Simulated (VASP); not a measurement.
# Li2O in VASP: further runs, part 2 of 3

VASP 6.6.1. Earlier steps stand in the parts before.

### 3 Single point, PBEsol (volume scaled by 0.99)

Contents of INCAR:

```
ALGO = Normal ; EDIFF = 1E-6
ENCUT = 750 ; GGA = PS
GGA_COMPAT = F ; ISIF = 2
ISMEAR = -1 ; LASPH = T
LCHARG = F ; LREAL = F
LWAVE = F ; NBANDS = 13
NELM = 120 ; PREC = Accurate
SIGMA = 0.03
```

Contents of KPOINTS:

```
k-points
0
Gamma
  9 9 9
```

Contents of POSCAR:

```
Li2O
1.0
    0.0000000000      2.3017758620      2.3017758620
    2.3017758620      0.0000000000      2.3017758620
    2.3017758620      2.3017758620      0.0000000000
Li O
2 1
Direct
    0.2500000000      0.2500000000      0.2500000000
    0.7500000000      0.7500000000      0.7500000000
    0.0000000000      0.0000000000      0.0000000000
```

Potentials or basis: VASP PAW PBE potentials, release 64 (Li_sv, O).

The run is started by

```sh
$ cat potpaw_PBE.64/Li_sv/POTCAR potpaw_PBE.64/O/POTCAR > POTCAR
$ mpirun -np 1 vasp_std > vasp.out
```

OUTCAR:

```text
EDIFF = 1E-6
   ENCUT = 750
   GGA = PS
   ISIF = 2
   ISMEAR = -1
   LASPH = T
   LREAL = F
   NELM = 120
   PREC = Accurate

 ion  position               nearest neighbor table
   1  0.250  0.250  0.250-   3 1.99   3 1.99   3 1.99   3 1.99   2 2.30   2 2.30   2 2.30   2 2.30
                             2 2.30   2 2.30
   2  0.750  0.750  0.750-   3 1.99   3 1.99   3 1.99   3 1.99   1 2.30   1 2.30   1 2.30   1 2.30
                             1 2.30   1 2.30
   3  0.000  0.000  0.000-   1 1.99   2 1.99   2 1.99   2 1.99   2 1.99   1 1.99   1 1.99   1 1.99

  LATTYP: Found a face centered cubic cell.
 ALAT       =     4.6035517240

  Lattice vectors:

 A1 = (   0.0000000000,   2.3017758620,   2.3017758620)
 A2 = (   2.3017758620,   0.0000000000,   2.3017758620)
 A3 = (   2.3017758620,   2.3017758620,   0.0000000000)

Analysis of symmetry for initial positions (statically):
=====================================================================
 Subroutine PRICEL returns:
 Original cell was already a primitive cell.

 Routine SETGRP: Setting up the symmetry group for a
[... 185 lines left out ...]
      7       6.5070      0.00000
      8      13.1387      0.00000
      9      13.1387      0.00000
     10      13.1387      0.00000
     11      20.2162      0.00000
     12      20.2162      0.00000
     13      20.2162      0.00000
[... 354 lines left out ...]
  band No.  band energies     occupation
      1     -40.8347      2.00000
      2     -40.7097      2.00000
      3     -13.8294      2.00000
      4      -0.3261      2.00000
      5      -0.1056      2.00000
      6      -0.1056      2.00000
      7       6.2226      0.00000
      8      14.7131      0.00000
      9      14.7131      0.00000
     10      15.9007      0.00000
     11      16.8893      0.00000
     12      21.3998      0.00000
     13      24.7793      0.00000

 [... further k-points ...]

------------------------ aborting loop because EDIFF is reached ----------------------------------------

  FORCE on cell =-STRESS in cart. coord.  units (eV):
  Direction    XX          YY          ZZ          XY          YZ          ZX
  --------------------------------------------------------------------------------------
  -------------------------------------------------------------------------------------
  Total       -0.1777199     -0.1777199     -0.1777199      0.0000000      0.0000000      0.0000000
  in kB      -11.6742124    -11.6742124    -11.6742124      0.0000000      0.0000000      0.0000000
  external PRESSURE =     -11.6742124 kB  Pullay stress =       0.0000000 kB

 VOLUME and BASIS-vectors are now :
 -----------------------------------------------------------------------------
  energy-cutoff  :      750.00
  volume of cell :       24.39
      direct lattice vectors                 reciprocal lattice vectors
     0.000000000  2.301775862  2.301775862    -0.217223583  0.217223583  0.217223583
     2.301775862  0.000000000  2.301775862     0.217223583 -0.217223583  0.217223583
     2.301775862  2.301775862  0.000000000     0.217223583  0.217223583 -0.217223583

 POSITION                                       TOTAL-FORCE (eV/Angst)
 -----------------------------------------------------------------------------------
      1.15089      1.15089      1.15089        -0.000000     -0.000000     -0.000000
      3.45266      3.45266      3.45266         0.000000      0.000000      0.000000
      0.00000      0.00000      0.00000         0.000000      0.000000      0.000000
 -----------------------------------------------------------------------------------
    total drift:                                0.000000     -0.000000      0.000000

  FREE ENERGIE OF THE ION-ELECTRON SYSTEM (eV)
  ---------------------------------------------------
  free  energy   TOTEN  =       -14.7564391003 eV

  energy  without entropy=      -14.7564391003  energy(sigma->0) =      -14.75643910
```

OSZICAR:

```text
N       E                     dE             d eps       ncg     rms          rms(c)
DAV:   1     0.546587615551E+02    0.54659E+02   -0.70362E+03   910   0.126E+03
DAV:   2    -0.104596301603E+02   -0.65118E+02   -0.61208E+02  1091   0.258E+02
DAV:   3    -0.163080235809E+02   -0.58484E+01   -0.57949E+01  1663   0.557E+01
DAV:   4    -0.163687408068E+02   -0.60717E-01   -0.60712E-01  1060   0.749E+00
DAV:   5    -0.163694111106E+02   -0.67030E-03   -0.67030E-03  1319   0.537E-01    0.700E+00
DAV:   6    -0.148130132516E+02    0.15564E+01   -0.73500E+00   975   0.143E+01    0.279E+00
DAV:   7    -0.147699113205E+02    0.43102E-01   -0.18009E-01  1120   0.300E+00    0.147E+00
DAV:   8    -0.147579598209E+02    0.11951E-01   -0.69272E-02   965   0.252E+00    0.407E-01
DAV:   9    -0.147562032605E+02    0.17566E-02   -0.58888E-03  1212   0.647E-01    0.117E-01
DAV:  10    -0.147564592978E+02   -0.25604E-03   -0.52881E-04  1065   0.201E-01    0.459E-02
DAV:  11    -0.147564387236E+02    0.20574E-04   -0.47126E-05  1195   0.740E-02    0.111E-02
DAV:  12    -0.147564391003E+02   -0.37671E-06   -0.50460E-06  1169   0.253E-02
   1 F= -.14756439E+02 E0= -.14756439E+02  d E =-.353796E-10
```

stdout:

```text
POSCAR found type information on POSCAR LiO
 POSCAR found :  2 types and       3 ions
 scaLAPACK will be used
 -----------------------------------------------------------------------------
|                                                                             |
|                                                                             |
|     You enforced a specific xc type in the INCAR file but a different       |
|     I HOPE YOU KNOW WHAT YOU ARE DOING!                                     |
|                                                                             |
 -----------------------------------------------------------------------------

 LDA part: xc-table for (Slater+PW92), standard interpolation
 POSCAR, INCAR and KPOINTS ok, starting setup
 FFT: planning ... GRIDC
 FFT: planning ... GRID_SOFT
 FFT: planning ... GRID
 WAVECAR not read
 entering main loop
```

Run time: 18 s. Hardware: 1 thread of Intel Xeon Platinum 8259CL at 2.50GHz (Skylake/Cascade Lake), shared host; peak memory 0.16 GiB.

Results:

```
Free energy            : -14.7564 eV
Pressure               : -1.2 GPa
Band gap on the k mesh : 4.95 eV, indirect (least direct gap 5.23 eV)
```

Levels at points of the mesh, in eV from the valence-band top:
| k point | band 3 | band 4 | band 5 | band 6 | band 7 | band 8 | band 9 | band 10 |
| --- | --- | --- | --- | --- | --- | --- | --- | --- |
| (0.00, 0.00, 0.00) | -15.37 | 0.00 | 0.00 | 0.00 | 5.23 | 11.86 | 11.86 | 11.86 |

Caveat: the PAW data sets were made with another functional, which shifts forces and pressure a little.

### 4 Single point, PBEsol (volume scaled by 1.02)

Contents of INCAR:

```
SYSTEM = Li2O
PREC = Accurate
ENCUT = 750
EDIFF = 1E-6
ISMEAR = -1
SIGMA = 0.03
LREAL = .False.
LASPH = .True.
NELM = 120
ALGO = Normal
ISIF = 2
LWAVE = .False.
LCHARG = .False.
GGA = PS
NBANDS = 13
GGA_COMPAT = .False.
```

Contents of KPOINTS:

```
Automatic mesh
0
Gamma
  9 9 9
  0 0 0
```

Contents of POSCAR:

```
Li2O
1.0
    0.0000000000      2.3247951477      2.3247951477
    2.3247951477      0.0000000000      2.3247951477
    2.3247951477      2.3247951477      0.0000000000
Li O
2 1
Direct
    0.2500000000      0.2500000000      0.2500000000
    0.7500000000      0.7500000000      0.7500000000
    0.0000000000      0.0000000000      0.0000000000
```

Potentials or basis: VASP PAW PBE potentials, release 64 (Li_sv, O).

The run is started by

```sh
$ cat potpaw_PBE.64/Li_sv/POTCAR potpaw_PBE.64/O/POTCAR > POTCAR
$ mpirun -np 1 vasp_std > vasp.out
```

OUTCAR:

```text
SYSTEM = Li2O
   PREC = Accurate
   ENCUT = 750
   EDIFF = 1E-6
   ISMEAR = -1
   LREAL = .False.
   LASPH = .True.
   NELM = 120
   ISIF = 2
   GGA = PS

 ion  position               nearest neighbor table
   1  0.250  0.250  0.250-   3 2.01   3 2.01   3 2.01   3 2.01   2 2.32   2 2.32   2 2.32   2 2.32
                             2 2.32   2 2.32
   2  0.750  0.750  0.750-   3 2.01   3 2.01   3 2.01   3 2.01   1 2.32   1 2.32   1 2.32   1 2.32
                             1 2.32   1 2.32
   3  0.000  0.000  0.000-   2 2.01   2 2.01   2 2.01   1 2.01   2 2.01   1 2.01   1 2.01   1 2.01

  LATTYP: Found a face centered cubic cell.
 ALAT       =     4.6495902954

  Lattice vectors:

 A1 = (   0.0000000000,   2.3247951477,   2.3247951477)
 A2 = (   2.3247951477,   0.0000000000,   2.3247951477)
 A3 = (   2.3247951477,   2.3247951477,   0.0000000000)

Analysis of symmetry for initial positions (statically):
=====================================================================
 Subroutine PRICEL returns:
 Original cell was already a primitive cell.

 Routine SETGRP: Setting up the symmetry group for a
 face centered cubic supercell.

 Subroutine GETGRP returns: Found 48 space group operations
 (whereof 48 operations were pure point group operations)
 out of a pool of 48 trial point group operations.

The static configuration has the point symmetry O_h .

Analysis of symmetry for dynamics (positions and initial velocities):
=====================================================================
 Subroutine PRICEL returns:
 Original cell was already a primitive cell.

 Routine SETGRP: Setting up the symmetry group for a
 face centered cubic supercell.

 Subroutine GETGRP returns: Found 48 space group operations
 (whereof 48 operations were pure point group operations)
 out of a pool of 48 trial point group operations.

The dynamic configuration has the point symmetry O_h .

 Subroutine INISYM returns: Found 48 space group operations
 (whereof 48 operations are pure point group operations),
 and found     1 'primitive' translations

----------------------------------------------------------------------------------------

                                     Primitive cell

  volume of cell :      25.1295

  direct lattice vectors                    reciprocal lattice vectors
     0.000000000  2.324795148  2.324795148    -0.215072713  0.215072713  0.215072713
     2.324795148  0.000000000  2.324795148     0.215072713 -0.215072713  0.215072713
     2.324795148  2.324795148  0.000000000     0.215072713  0.215072713 -0.215072713

  length of vectors
     3.287756828  3.287756828  3.287756828     0.372516867  0.372516867  0.372516867

  position of ions in fractional coordinates (direct lattice)
     0.250000000  0.250000000  0.250000000
     0.750000000  0.750000000  0.750000000
     0.000000000  0.000000000  0.000000000

  ion indices of the primitive-cell ions
   primitive index   ion index
                 1           1
                 2           2
                 3           3

----------------------------------------------------------------------------------------

 KPOINTS: Automatic mesh

Automatic generation of k-mesh.
 Grid dimensions read from file:
[... 24 lines left out ...]
  0.222222  0.000000  0.000000      8.000000
  0.333333  0.000000  0.000000      8.000000
  0.444444  0.000000  0.000000      8.000000
  0.111111  0.111111  0.000000      6.000000
[... 16 lines left out ...]
 -0.333333  0.333333  0.000000     12.000000
  0.444444  0.444444  0.000000      6.000000
 [... further k-points ...]
   k-points           NKPTS =     35   k-points in BZ     NKDIM =     35   number of bands    NBANDS=     13
   number of dos      NEDOS =    301   number of ions     NIONS =      3
   total plane-waves  NPLWV =  27000
   dimension x,y,z NGX =    30 NGY =   30 NGZ =   30
   dimension x,y,z NGXF=    60 NGYF=   60 NGZF=   60
   ions per type =               2   1
   NGX,Y,Z   is equivalent  to a cutoff of  15.17, 15.17, 15.17 a.u.
   NGXF,Y,Z  is equivalent  to a cutoff of  30.34, 30.34, 30.34 a.u.
 SYSTEM =  Li2O
   PREC   = accura    normal or accurate (medium, high low for compatibility)
   ISTART =      0    job   : 0-new  1-cont  2-samecut
   ICHARG =      2    charge: 1-file 2-atom 10-const
   ISPIN  =      1    spin polarized calculation?
   LNONCOLLINEAR =      F non collinear calculations
   LSORBIT =      F    spin-orbit coupling
   LASPH  =      T    aspherical Exc in radial PAW
   ENCUT  =  750.0 eV  55.12 Ry    7.42 a.u.   7.34  7.34  7.34*2*pi/ulx,y,z
   NELM   =    120;   NELMIN=  2; NELMDL= -5     # of ELM steps
   EDIFF  = 0.1E-05   stopping-criterion for ELM
   LREAL  =      F    real-space projection
[... 7 lines left out ...]
   TEBEG  =    0.0;   TEEND  =   0.0 temperature during run
   PSTRESS=    0.0 pullay stress
   NELECT =      12.0000    total number of electrons
   NUPDOWN=      -1.0000    fix difference up-down
   EMIN   =  10.00;   EMAX   =-10.00  energy-range for DOS
   EFERMI =   0.00;   METHOD = LEGACY
   ISMEAR =    -1;   SIGMA  =   0.03  broadening in eV -4-tet -1-fermi 0-gaus
   EFERMI_NEDOS =   21; number of points for ismear=-14 and -15
   IALGO  =     38    algorithm
   IMIX   =      4    mixing-type and parameters
     AMIX     =   0.40;   BMIX     =  1.00
     AMIX_MAG =   1.60;   BMIX_MAG =  1.00
  volume/ion in A,a.u.               =       8.38        56.53
  Fermi-wavevector in a.u.,A,eV,Ry     =   1.279599  2.418091 22.277820  1.637374
  Thomas-Fermi vector in A             =   2.412075
   LORBIT       =      0    0 simple, 1 ext, 2 COOP (PROOUT), +10 PAW based schemes
   GGA     = PS    functional components
   LHFCALC =     F    Hartree Fock is set to
   AEXX    =    0.0000 exact exchange contribution
   IVDW    =     0    specifies the selected vdW correction
   LEPSILON=     F    determine dielectric tensor
   LRPA    =     F    only Hartree local field effects (RPA)
 non-spin polarized calculation
  energy-cutoff  :      750.00
  volume of cell :       25.13
 maximum number of plane-waves:      1211
 NGX is ok and might be reduce to    30
   NGX = 15   NGY = 15   NGZ = 15

 number of electron      11.9999997 magnetization

 Free energy of the ion-electron system (eV)
  ---------------------------------------------------
  ext. energy  EPLUGINS =         0.00000000
  ---------------------------------------------------
  free energy    TOTEN  =       -14.74721973 eV

  energy without entropy =      -14.74721973  energy(sigma->0) =      -14.74721973

 E-fermi :   1.8897     XC(G=0):  -9.8387

 val. band max:        1.1201410563   @ k =   0.0000   0.0000   0.0000
 cond. band min:       6.0077861258   @ k =   0.4444   0.4444   0.0000
 fundamental gap:      4.8876450695
 Fermi energy:         1.8897287168

 k-point     1 :       0.0000    0.0000    0.0000
  band No.  band energies     occupation
      1     -41.1852      2.00000
      2     -40.8564      2.00000
      3     -14.2022      2.00000
      4       1.1201      2.00000
      5       1.1201      2.00000
      6       1.1201      2.00000
      7       6.1364      0.00000
      8      12.8191      0.00000
      9      12.8191      0.00000
     10      12.8191      0.00000
     11      19.7534      0.00000
     12      19.7534      0.00000
     13      19.7534      0.00000
[... 354 lines left out ...]
  band No.  band energies     occupation
      1     -41.0601      2.00000
      2     -40.9463      2.00000
      3     -13.9386      2.00000
      4      -0.4577      2.00000
      5      -0.2119      2.00000
      6      -0.2119      2.00000
      7       6.0078      0.00000
      8      14.2873      0.00000
      9      14.2873      0.00000
     10      15.3651      0.00000
     11      16.4020      0.00000
     12      20.8010      0.00000
     13      24.2242      0.00000

 [... further k-points ...]

------------------------ aborting loop because EDIFF is reached ----------------------------------------

  FORCE on cell =-STRESS in cart. coord.  units (eV):
  Direction    XX          YY          ZZ          XY          YZ          ZX
  --------------------------------------------------------------------------------------
  -------------------------------------------------------------------------------------
  Total       -0.5358111     -0.5358111     -0.5358111      0.0000000      0.0000000     -0.0000000
  in kB      -34.1616022    -34.1616022    -34.1616022      0.0000000      0.0000000     -0.0000000
  external PRESSURE =     -34.1616022 kB  Pullay stress =       0.0000000 kB

 VOLUME and BASIS-vectors are now :
 -----------------------------------------------------------------------------
  energy-cutoff  :      750.00
  volume of cell :       25.13
      direct lattice vectors                 reciprocal lattice vectors
     0.000000000  2.324795148  2.324795148    -0.215072713  0.215072713  0.215072713
     2.324795148  0.000000000  2.324795148     0.215072713 -0.215072713  0.215072713
     2.324795148  2.324795148  0.000000000     0.215072713  0.215072713 -0.215072713

 POSITION                                       TOTAL-FORCE (eV/Angst)
 -----------------------------------------------------------------------------------
      1.16240      1.16240      1.16240         0.000000      0.000000      0.000000
      3.48719      3.48719      3.48719        -0.000000     -0.000000     -0.000000
      0.00000      0.00000      0.00000         0.000000     -0.000000      0.000000
 -----------------------------------------------------------------------------------
    total drift:                                0.000000     -0.000000      0.000000

  FREE ENERGIE OF THE ION-ELECTRON SYSTEM (eV)
  ---------------------------------------------------
  free  energy   TOTEN  =       -14.7472197299 eV

  energy  without entropy=      -14.7472197299  energy(sigma->0) =      -14.74721973
```

OSZICAR:

```text
N       E                     dE             d eps       ncg     rms          rms(c)
DAV:   1     0.550995079297E+02    0.55100E+02   -0.72012E+03   910   0.128E+03
DAV:   2    -0.103686618185E+02   -0.65468E+02   -0.61644E+02  1114   0.258E+02
DAV:   3    -0.162923196227E+02   -0.59237E+01   -0.58638E+01  1655   0.557E+01
DAV:   4    -0.163561687041E+02   -0.63849E-01   -0.63838E-01  1037   0.725E+00
DAV:   5    -0.163567714867E+02   -0.60278E-03   -0.60278E-03  1312   0.511E-01    0.698E+00
DAV:   6    -0.148099745865E+02    0.15468E+01   -0.74776E+00   975   0.143E+01    0.284E+00
DAV:   7    -0.147620942370E+02    0.47880E-01   -0.19560E-01  1115   0.305E+00    0.147E+00
DAV:   8    -0.147488074874E+02    0.13287E-01   -0.71019E-02   940   0.255E+00    0.417E-01
DAV:   9    -0.147469816946E+02    0.18258E-02   -0.59084E-03  1217   0.651E-01    0.121E-01
DAV:  10    -0.147472431896E+02   -0.26150E-03   -0.55156E-04  1060   0.203E-01    0.490E-02
DAV:  11    -0.147472192915E+02    0.23898E-04   -0.52353E-05  1210   0.771E-02    0.115E-02
DAV:  12    -0.147472197299E+02   -0.43834E-06   -0.54039E-06  1144   0.258E-02
   1 F= -.14747220E+02 E0= -.14747220E+02  d E =-.116604E-12
```

stdout:

```text
POSCAR found type information on POSCAR LiO
 POSCAR found :  2 types and       3 ions
 scaLAPACK will be used
 -----------------------------------------------------------------------------
|                                                                             |
|                                                                             |
|     You enforced a specific xc type in the INCAR file but a different       |
|     I HOPE YOU KNOW WHAT YOU ARE DOING!                                     |
|                                                                             |
 -----------------------------------------------------------------------------

 LDA part: xc-table for (Slater+PW92), standard interpolation
 POSCAR, INCAR and KPOINTS ok, starting setup
 FFT: planning ... GRIDC
 FFT: planning ... GRID_SOFT
 FFT: planning ... GRID
 WAVECAR not read
 entering main loop
```

Wall time 19 s (1 thread of Intel Xeon Platinum 8259CL at 2.50GHz (Skylake/Cascade Lake), shared host); peak memory 0.16 GiB.

What came out:

| Quantity | Value |
| --- | --- |
| Free energy | -14.7472 eV |
| Pressure | -3.4 GPa |
| Band gap on the k mesh | 4.89 eV, indirect (least direct gap 5.02 eV) |

Caveat: the PAW data sets were made with another functional, which shifts forces and pressure a little.

(Part 2 of 3 ends here.)
